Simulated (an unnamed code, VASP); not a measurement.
**GaTe3O2 in VASP and in the unnamed code**

```
Ga Te O
1.0
     5.97161    0.00000    0.00000
     0.00000    5.97161    0.00000
     0.00000    0.00000    4.28641
Ga Te O
1 3 2
Cartesian
  0.0000 0.0000 2.7542
  2.9858 0.0000 2.7176
  0.0000 2.9858 2.7176
  2.9858 2.9858 2.0056
  2.9858 0.0000 0.3545
  0.0000 2.9858 0.3545
```

Alike in both runs: functional PBE; k mesh 4 × 4 × 4; occupations gaussian, width 0.1 eV; no spin polarisation.

The unnamed code relaxed the structure, and its values are those at the end. VASP's run is a single point on that final structure, the one shown.

|  | VASP | unnamed code |
| --- | --- | --- |
| version | VASP 6.6.1 | unnamed code |
| potentials or method | VASP PAW PBE potentials, release 64 (Ga_d, Te, O) | scalar-relativistic, plane waves, PAW |
| plane-wave cutoff (eV) | 520 | 420 |
| valence electrons in the cell | 43 | 73 |

|  | VASP | unnamed code | unnamed code less VASP |
| --- | --- | --- | --- |
| gap on the k mesh at the Fermi level (eV) | none | none | - |
| pressure (GPa) | 0.0 | 0.1 | +0.05 |
| rms of the force components (eV/Å) | 0.037 | 0.005 | -0.0319 |

A gap of «none» marks a metal or a gap that the smearing closes. VASP's potentials hold 43 valence electrons a cell and the unnamed code's 73, so a difference there can come from the potentials and not from the codes.

The k mesh is coarse, so the values compare programs but aren't converged. Spin-orbit coupling is off throughout.

How long it took:

|  | VASP | unnamed code |
| --- | --- | --- |
| wall time | not given | 8.9 min |
| run on | 1 core | 1 thread |
| processor | Intel Xeon 6975P-C (Granite Rapids) | Intel Xeon at 2.5 GHz (Skylake/Cascade Lake) |
| launch command | `mpirun -np 1 vasp_std > vasp.out` | `dft run input.yaml --threads 1 --pin off --max-ram 2560MiB --backend cpu --events-out ev --progress --plain --runs-dir out` |

Each time is that of a single run on a host shared with other jobs, which can slow it. The unnamed code's time covers its whole relaxation, of 20 steps. The unnamed code was a development build.
